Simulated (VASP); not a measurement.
# C (Fd-3m) in VASP: further runs

Runs on C. Level: LDA. Tasks: single point, relaxation of cell and atoms.

Program: VASP 6.6.1. These are calculated values, not measurements. Logs are shortened: lines on timing, memory, paths and dates and some standing lists are left out, and cuts for length are marked.

### 1 The cell of the first run

The structure is cubic, space group Fd-3m (No. 227). Conventional cell: a = 3.532 Å, b = 3.532 Å, c = 3.532 Å, α = 90.00°, β = 90.00°, γ = 90.00°. C (site symmetry -43m) has 4 C at 1.53 Å within 2.0 Å.

### 2 Single point, LDA

File INCAR:

```
PREC = Accurate
ENCUT = 520
EDIFF = 1E-6
ISMEAR = -1
SIGMA = 0.02
LREAL = False
LASPH = True
NELM = 100
ALGO = Normal
ISIF = 2
LWAVE = False
LCHARG = False
GGA = CA
NBANDS = 11
```

File KPOINTS:

```
regular mesh
0
Gamma
  16 16 16
```

File POSCAR:

```
C
1.0
    0.0000000000      1.7658745511      1.7658745511
    1.7658745511      0.0000000000      1.7658745511
    1.7658745511      1.7658745511      0.0000000000
C
2
Direct
   -0.1250000000     -0.1250000000     -0.1250000000
    0.1250000000      0.1250000000      0.1250000000
```

Potentials or basis: VASP PAW LDA potentials, release 64 (C).

The run is started by

```sh
$ cat potpaw_LDA.64/C/POTCAR > POTCAR
$ mpirun -np 1 vasp_std > vasp.out
```

OUTCAR:

```text
PREC = Accurate
   ENCUT = 520
   EDIFF = 1E-6
   ISMEAR = -1
   LREAL = False
   LASPH = True
   NELM = 100
   ISIF = 2
   GGA = CA

 ion  position               nearest neighbor table
   1  0.875  0.875  0.875-   2 1.53   2 1.53   2 1.53   2 1.53
   2  0.125  0.125  0.125-   1 1.53   1 1.53   1 1.53   1 1.53

  LATTYP: Found a face centered cubic cell.
 ALAT       =     3.5317491022

  Lattice vectors:

 A1 = (   0.0000000000,   1.7658745511,   1.7658745511)
 A2 = (   1.7658745511,   0.0000000000,   1.7658745511)
 A3 = (   1.7658745511,   1.7658745511,   0.0000000000)

Analysis of symmetry for initial positions (statically):
=====================================================================
 Subroutine PRICEL returns:
 Original cell was already a primitive cell.

 Routine SETGRP: Setting up the symmetry group for a
 face centered cubic supercell.

 Subroutine GETGRP returns: Found 48 space group operations
 (whereof 12 operations were pure point group operations)
 out of a pool of 48 trial point group operations.

The static configuration has the point symmetry D_3d.
 The point group associated with its full space group is O_h .

Analysis of symmetry for dynamics (positions and initial velocities):
=====================================================================
 Subroutine PRICEL returns:
 Original cell was already a primitive cell.

 Routine SETGRP: Setting up the symmetry group for a
 face centered cubic supercell.

 Subroutine GETGRP returns: Found 48 space group operations
 (whereof 12 operations were pure point group operations)
 out of a pool of 48 trial point group operations.

The dynamic configuration has the point symmetry D_3d.
 The point group associated with its full space group is O_h .

 Subroutine INISYM returns: Found 48 space group operations
 (whereof 12 operations are pure point group operations),
 and found     1 'primitive' translations

----------------------------------------------------------------------------------------

                                     Primitive cell

  volume of cell :      11.0131

  direct lattice vectors                    reciprocal lattice vectors
     0.000000000  1.765874551  1.765874551    -0.283145821  0.283145821  0.283145821
     1.765874551  0.000000000  1.765874551     0.283145821 -0.283145821  0.283145821
     1.765874551  1.765874551  0.000000000     0.283145821  0.283145821 -0.283145821

[... 83 lines left out ...]
   EDIFF  = 0.1E-05   stopping-criterion for ELM
   LREAL  =      F    real-space projection
   EDIFFG = 0.1E-04   stopping-criterion for IOM
   NSW    =      0    number of steps for IOM
   IBRION =     -1    ionic relax: 0-MD 1-quasi-New 2-CG
   NFREE  =      0    steps in history (QN), initial steepest desc. (CG)
   ISIF   =      2    stress and relaxation
   ISYM   =      2    0-nonsym 1-usesym 2-fastsym
   POTIM  = 0.5000    time-step for ionic-motion
   TEBEG  =    0.0;   TEEND  =   0.0 temperature during run
   PSTRESS=    0.0 pullay stress
   NELECT =       8.0000    total number of electrons
   NUPDOWN=      -1.0000    fix difference up-down
   EMIN   =  10.00;   EMAX   =-10.00  energy-range for DOS
   EFERMI =   0.00;   METHOD = LEGACY
   ISMEAR =    -1;   SIGMA  =   0.02  broadening in eV -4-tet -1-fermi 0-gaus
   EFERMI_NEDOS =   21; number of points for ismear=-14 and -15
   IALGO  =     38    algorithm
   IMIX   =      4    mixing-type and parameters
     AMIX     =   0.40;   BMIX     =  1.00
     AMIX_MAG =   1.60;   BMIX_MAG =  1.00
  volume/ion in A,a.u.               =       5.51        37.16
  Fermi-wavevector in a.u.,A,eV,Ry     =   1.471640  2.780997 29.466476  2.165725
  Thomas-Fermi vector in A             =   2.586752
   LORBIT       =      0    0 simple, 1 ext, 2 COOP (PROOUT), +10 PAW based schemes
   GGA     = CA    functional components
   LHFCALC =     F    Hartree Fock is set to
   AEXX    =    0.0000 exact exchange contribution
   IVDW    =     0    specifies the selected vdW correction
   LEPSILON=     F    determine dielectric tensor
   LRPA    =     F    only Hartree local field effects (RPA)
 non-spin polarized calculation
  energy-cutoff  :      520.00
  volume of cell :       11.01
 maximum number of plane-waves:       307
   NGX =  9   NGY =  9   NGZ =  9

 number of electron       7.9999998 magnetization

 Free energy of the ion-electron system (eV)
  ---------------------------------------------------
  ext. energy  EPLUGINS =         0.00000000
  ---------------------------------------------------
  free energy    TOTEN  =       -20.24522364 eV

  energy without entropy =      -20.24522364  energy(sigma->0) =      -20.24522364

 E-fermi :  10.6630     XC(G=0): -13.6432

 val. band max:       10.1613367650   @ k =   0.0000   0.0000   0.0000
 cond. band min:      14.3318931340   @ k =   0.3750   0.3750   0.0000
 fundamental gap:      4.1705563691
 Fermi energy:        10.6630055098

 k-point     1 :       0.0000    0.0000    0.0000
  band No.  band energies     occupation
      1     -11.5555      2.00000
      2      10.1613      2.00000
      3      10.1613      2.00000
      4      10.1613      2.00000
      5      15.7872      0.00000
      6      15.7872      0.00000
      7      15.7872      0.00000
      8      24.3997      0.00000
      9      29.5572      0.00000
     10      37.1242      0.00000
     11      37.1242      0.00000
[... 309 lines left out ...]
 k-point    24 :      -0.0625    0.0625    0.0000
  band No.  band energies     occupation
      1     -11.2615      2.00000
      2       8.7297      2.00000
      3       9.0537      2.00000
      4       9.9784      2.00000
      5      16.0860      0.00000
      6      16.6403      0.00000
      7      16.9414      0.00000
      8      24.5270      0.00000
      9      30.0169      0.00000
     10      33.5133      0.00000
     11      34.8529      0.00000

 [... further k-points ...]
[... 5 lines left out ...]
  --------------------------------------------------------------------------------------
  -------------------------------------------------------------------------------------
  Total        0.1111014      0.1111014      0.1111014      0.0000000      0.0000000     -0.0000000
  in kB       16.1629413     16.1629413     16.1629413      0.0000000      0.0000000     -0.0000000
  external PRESSURE =      16.1629413 kB  Pullay stress =       0.0000000 kB

 VOLUME and BASIS-vectors are now :
 -----------------------------------------------------------------------------
  energy-cutoff  :      520.00
  volume of cell :       11.01
      direct lattice vectors                 reciprocal lattice vectors
     0.000000000  1.765874551  1.765874551    -0.283145821  0.283145821  0.283145821
     1.765874551  0.000000000  1.765874551     0.283145821 -0.283145821  0.283145821
     1.765874551  1.765874551  0.000000000     0.283145821  0.283145821 -0.283145821

 POSITION                                       TOTAL-FORCE (eV/Angst)
 -----------------------------------------------------------------------------------
      3.09028      3.09028      3.09028         0.000000     -0.000000     -0.000000
      0.44147      0.44147      0.44147        -0.000000      0.000000      0.000000
 -----------------------------------------------------------------------------------
    total drift:                                0.000000      0.000000     -0.000000

  FREE ENERGIE OF THE ION-ELECTRON SYSTEM (eV)
  ---------------------------------------------------
  free  energy   TOTEN  =       -20.2452236394 eV

  energy  without entropy=      -20.2452236394  energy(sigma->0) =      -20.24522364
```

OSZICAR:

```text
N       E                     dE             d eps       ncg     rms          rms(c)
DAV:   1    -0.490032796102E+01   -0.49003E+01   -0.43993E+03  3332   0.683E+02
DAV:   2    -0.208437834181E+02   -0.15943E+02   -0.15527E+02  4265   0.119E+02
DAV:   3    -0.211133456563E+02   -0.26956E+00   -0.26873E+00  3747   0.112E+01
DAV:   4    -0.211138077627E+02   -0.46211E-03   -0.46210E-03  3421   0.577E-01
DAV:   5    -0.211138083256E+02   -0.56289E-06   -0.56289E-06  3604   0.192E-02    0.592E+00
DAV:   6    -0.204693862532E+02    0.64442E+00   -0.34449E-01  3280   0.409E+00    0.343E+00
DAV:   7    -0.202453325032E+02    0.22405E+00   -0.40827E-01  3487   0.446E+00    0.761E-01
DAV:   8    -0.202452381712E+02    0.94332E-04   -0.98737E-03  3370   0.823E-01    0.294E-02
DAV:   9    -0.202452220606E+02    0.16111E-04   -0.37754E-05  3577   0.476E-02    0.209E-02
DAV:  10    -0.202452237086E+02   -0.16480E-05   -0.22339E-06  3465   0.123E-02    0.498E-03
DAV:  11    -0.202452236394E+02    0.69196E-07   -0.91728E-08  1723   0.231E-03
   1 F= -.20245224E+02 E0= -.20245224E+02  d E =-.977215E-14
```

stdout:

```text
POSCAR found type information on POSCAR C
 POSCAR found :  1 types and       2 ions
 scaLAPACK will be used
 LDA part: xc-table for (Slater(with rela. corr.)+CA(PZ))
 , standard interpolation
 POSCAR, INCAR and KPOINTS ok, starting setup
 FFT: planning ... GRIDC
 FFT: planning ... GRID_SOFT
 FFT: planning ... GRID
 WAVECAR not read
 entering main loop
```

It took 11 s on 1 thread of AMD EPYC 7R13 (Zen 3), shared host; peak memory 0.09 GiB.

What came out:

| Quantity | Value |
| --- | --- |
| Free energy | -20.2452 eV |
| Pressure | 1.6 GPa |
| Band gap on the k mesh | 4.17 eV (least direct gap 5.63 eV) |

A k mesh can miss the band edges.

### 3 Relaxation of cell and atoms, LDA

This run uses another cell than the first one, of 5.70 Å³/atom.

File INCAR:

```
SYSTEM = C
ALGO = Normal
EDIFF = 1E-6
EDIFFG = -0.005
ENCUT = 600
GGA = CA
IBRION = 2
ISIF = 3
ISMEAR = -1
LASPH = .True.
LCHARG = .False.
LREAL = .False.
LWAVE = .False.
NELM = 60
NSW = 60
PREC = Accurate
SIGMA = 0.02
```

File KPOINTS:

```
k-points
0
Gamma
  16 16 16
  0 0 0
```

File POSCAR:

```
C
1.0
    0.0000000000      1.7863159877      1.7863159877
    1.7863159877      0.0000000000      1.7863159877
    1.7863159877      1.7863159877      0.0000000000
C
2
Direct
   -0.1250000000     -0.1250000000     -0.1250000000
    0.1250000000      0.1250000000      0.1250000000
```

Potentials or basis: VASP PAW LDA potentials, release 64 (C).

The run is started by

```sh
$ cat potpaw_LDA.64/C/POTCAR > POTCAR
$ mpirun -np 1 vasp_std > vasp.out
```

It took 23 s on 1 thread of AMD EPYC 7R13 (Zen 3), shared host; peak memory 0.09 GiB.

Results (log left out):

| Property | Result |
| --- | --- |
| Free energy | -20.2542 eV |
| Relaxed volume | 5.52 Å³/atom |
| Relaxed cell | a = 2.499 Å, b = 2.499 Å, c = 2.499 Å, α = 60.00°, β = 60.00°, γ = 60.00° |
| Space group after relaxing (to 0.1 Å) | Fd-3m (No. 227) |
| Energy gained by relaxing | 8.5 meV/atom |
| Ionic steps | 6 |
| Pressure after relaxing | 0.0 GPa |
| Band gap on the k mesh | 4.17 eV (least direct gap 5.62 eV) |

The path:
```tsv
step	energy change (eV)	largest force (eV/Å)	pressure (GPa)	volume (Å³)
1	0.0000	0.0000	-14.44	11.40
2	0.0123	0.0000	21.30	10.57
3	-0.0171	0.0000	-0.15	11.03
4	-0.0171	0.0000	0.15	11.03
5	-0.0171	0.0000	-0.16	11.03
6	-0.0171	0.0000	-0.03	11.03
```

Final structure:
```xyz
2
Lattice="0.0000 1.7668 1.7668 1.7668 0.0000 1.7668 1.7668 1.7668 0.0000" Properties=species:S:1:pos:R:3 pbc="T T T"
C     3.0919    3.0919    3.0919
C     0.4417    0.4417    0.4417
```

Levels at points of the mesh, in eV from the valence-band top:
```tsv
k point	band 1	band 2	band 3	band 4	band 5	band 6	band 7	band 8
(0.00, 0.00, 0.00)	-21.69	0.00	0.00	0.00	5.62	5.62	5.62	14.20
(0.50, 0.00, 0.00)	-15.69	-13.67	-2.86	-2.86	8.50	8.50	9.40	15.66
(0.50, 0.50, 0.00)	-12.81	-12.81	-6.46	-6.46	4.77	4.77	17.05	17.05
```

A k mesh can miss the band edges.

### 4 Single point, LDA

File INCAR:

```
SYSTEM = C
  ALGO = Normal
  EDIFF = 1E-6
  ENCUT = 520
  ISIF = 2
  ISMEAR = -1
  LASPH = .True.
  LCHARG = .False.
  LREAL = .False.
  LWAVE = .False.
  NBANDS = 21
  NELM = 80
  PREC = Accurate
  SIGMA = 0.02
```

File KPOINTS:

```
k-points
0
Gamma
  14 14 5
  0 0 0
```

File POSCAR:

```
C
1.0
    0.0000000000      1.7658745511     -1.7658745511
   -1.7658745511      0.0000000000      1.7658745511
    3.5317491022      3.5317491022      3.5317491022
C
6
Direct
    0.3333333330      0.6666666670      0.2083333330
    0.6666666670      0.3333333330      0.5416666670
    0.0000000000      0.0000000000      0.8750000000
    0.0000000000      0.0000000000      0.1250000000
    0.3333333330      0.6666666670      0.4583333330
    0.6666666670      0.3333333330      0.7916666670
```

Potentials or basis: VASP PAW LDA potentials, release 64 (C).

The run is started by

```sh
$ cat potpaw_LDA.64/C/POTCAR > POTCAR
$ mpirun -np 1 vasp_std > vasp.out
```

OUTCAR:

```text
SYSTEM = C
   EDIFF = 1E-6
   ENCUT = 520
   ISIF = 2
   ISMEAR = -1
   LASPH = .True.
   LREAL = .False.
   NELM = 80
   PREC = Accurate

 ion  position               nearest neighbor table
   1  0.333  0.667  0.208-   4 1.53   4 1.53   5 1.53   4 1.53
   2  0.667  0.333  0.542-   5 1.53   6 1.53   5 1.53   5 1.53
   3  0.000  0.000  0.875-   6 1.53   4 1.53   6 1.53   6 1.53
   4  0.000  0.000  0.125-   1 1.53   1 1.53   3 1.53   1 1.53
   5  0.333  0.667  0.458-   2 1.53   1 1.53   2 1.53   2 1.53
   6  0.667  0.333  0.792-   3 1.53   2 1.53   3 1.53   3 1.53

  LATTYP: Found a hexagonal cell.
 ALAT       =     2.4973237396
 C/A-ratio  =     2.4494897428

  Lattice vectors:

 A1 = (   0.0000000000,   1.7658745511,  -1.7658745511)
 A2 = (  -1.7658745511,   0.0000000000,   1.7658745511)
 A3 = (   3.5317491022,   3.5317491022,   3.5317491022)

Analysis of symmetry for initial positions (statically):
=====================================================================
 Subroutine PRICEL returns following result:

  LATTYP: Found a face centered cubic cell.
 ALAT       =     3.5317490987

[... 183 lines left out ...]
  free energy    TOTEN  =       -60.73565152 eV

  energy without entropy =      -60.73565152  energy(sigma->0) =      -60.73565152

 E-fermi :  10.6301     XC(G=0): -13.6432

 val. band max:       10.1613047453   @ k =   0.0000   0.0000   0.0000
 cond. band min:      14.3965212814   @ k =   0.0000   0.3571   0.2000
 fundamental gap:      4.2352165361
 Fermi energy:        10.6300711233

 k-point     1 :       0.0000    0.0000    0.0000
  band No.  band energies     occupation
      1     -11.5555      2.00000
      2      -8.4727      2.00000
      3      -8.4727      2.00000
      4       0.6606      2.00000
      5       0.6606      2.00000
      6       7.7855      2.00000
[... 565 lines left out ...]
     20      24.5357      0.00000
     21      24.5359      0.00000

 [... further k-points ...]
[... 5 lines left out ...]
  --------------------------------------------------------------------------------------
  -------------------------------------------------------------------------------------
  Total        0.3338323      0.3338323      0.3338323     -0.0003345     -0.0003345     -0.0003345
  in kB       16.1885564     16.1885564     16.1885564     -0.0162218     -0.0162218     -0.0162218
  external PRESSURE =      16.1885564 kB  Pullay stress =       0.0000000 kB

 VOLUME and BASIS-vectors are now :
 -----------------------------------------------------------------------------
  energy-cutoff  :      520.00
  volume of cell :       33.04
      direct lattice vectors                 reciprocal lattice vectors
     0.000000000  1.765874551 -1.765874551    -0.188763881  0.377527762 -0.188763881
    -1.765874551  0.000000000  1.765874551    -0.377527762  0.188763881  0.188763881
     3.531749102  3.531749102  3.531749102     0.094381940  0.094381940  0.094381940

 POSITION                                       TOTAL-FORCE (eV/Angst)
 -----------------------------------------------------------------------------------
     -0.44147      1.32441      1.32441         0.000049      0.000049      0.000049
      1.32441      3.09028      1.32441         0.000049      0.000049      0.000049
      3.09028      3.09028      3.09028         0.000049      0.000049      0.000049
      0.44147      0.44147      0.44147        -0.000049     -0.000049     -0.000049
      0.44147      2.20734      2.20734        -0.000049     -0.000049     -0.000049
      2.20734      3.97322      2.20734        -0.000049     -0.000049     -0.000049
 -----------------------------------------------------------------------------------
    total drift:                                0.000000     -0.000000      0.000000

  FREE ENERGIE OF THE ION-ELECTRON SYSTEM (eV)
  ---------------------------------------------------
  free  energy   TOTEN  =       -60.7356515176 eV

  energy  without entropy=      -60.7356515176  energy(sigma->0) =      -60.73565152
```

OSZICAR:

```text
N       E                     dE             d eps       ncg     rms          rms(c)
DAV:   1     0.317482296407E+02    0.31748E+02   -0.12870E+04  4368   0.111E+03
DAV:   2    -0.602007030851E+02   -0.91949E+02   -0.88112E+02  5589   0.212E+02
DAV:   3    -0.633246915505E+02   -0.31240E+01   -0.31079E+01  5877   0.342E+01
DAV:   4    -0.633413118529E+02   -0.16620E-01   -0.16614E-01  5720   0.286E+00
DAV:   5    -0.633414169875E+02   -0.10513E-03   -0.10512E-03  5904   0.218E-01    0.103E+01
DAV:   6    -0.614085234807E+02    0.19329E+01   -0.13123E+00  4943   0.643E+00    0.595E+00
DAV:   7    -0.607375874601E+02    0.67094E+00   -0.15313E+00  5590   0.708E+00    0.128E+00
DAV:   8    -0.607356942191E+02    0.18932E-02   -0.31421E-02  5840   0.108E+00    0.601E-02
DAV:   9    -0.607356460991E+02    0.48120E-04   -0.22057E-04  5944   0.985E-02    0.267E-02
DAV:  10    -0.607356516288E+02   -0.55297E-05   -0.95528E-06  5906   0.205E-02    0.422E-03
DAV:  11    -0.607356515176E+02    0.11118E-06   -0.26983E-07  4029   0.327E-03
   1 F= -.60735652E+02 E0= -.60735652E+02  d E =-.198393E-12
```

stdout:

```text
POSCAR found type information on POSCAR C
 POSCAR found :  1 types and       6 ions
 scaLAPACK will be used
 LDA part: xc-table for (Slater(with rela. corr.)+CA(PZ))
 , standard interpolation
 POSCAR, INCAR and KPOINTS ok, starting setup
 FFT: planning ... GRIDC
 FFT: planning ... GRID_SOFT
 FFT: planning ... GRID
 WAVECAR not read
 entering main loop
```

Run time: 41 s. Hardware: 1 thread of AMD EPYC 7R13 (Zen 3), shared host; peak memory 0.13 GiB.

Results:

- Free energy: -60.7357 eV
- Pressure: 1.6 GPa
- Band gap on the k mesh: 4.24 eV

### 5 Overview

```tsv
task	cell	k mesh	cutoff (eV)	gap on the mesh (eV)	pressure (GPa)
single point	a = 2.497 Å, angles 60.0°, 2 atoms, atomic positions A	16 × 16 × 16	520	4.17	1.6
relaxation of cell and atoms	relaxed from a = 2.526 Å, angles 60.0°, 2 atoms, atomic positions A	16 × 16 × 16	600	4.17	0.0
single point	a = 2.497, b = 2.497, c = 6.117 Å, angles 90.0, 90.0, 120.0°, 6 atoms, atomic positions B	14 × 14 × 5	520	4.24	1.6
```

Alike in all rows: level LDA; potentials or basis VASP PAW LDA potentials, release 64 (C); no spin polarisation; smearing fermi-dirac 0.02 eV.

Absolute energies hang on the potentials; compare differences alone.
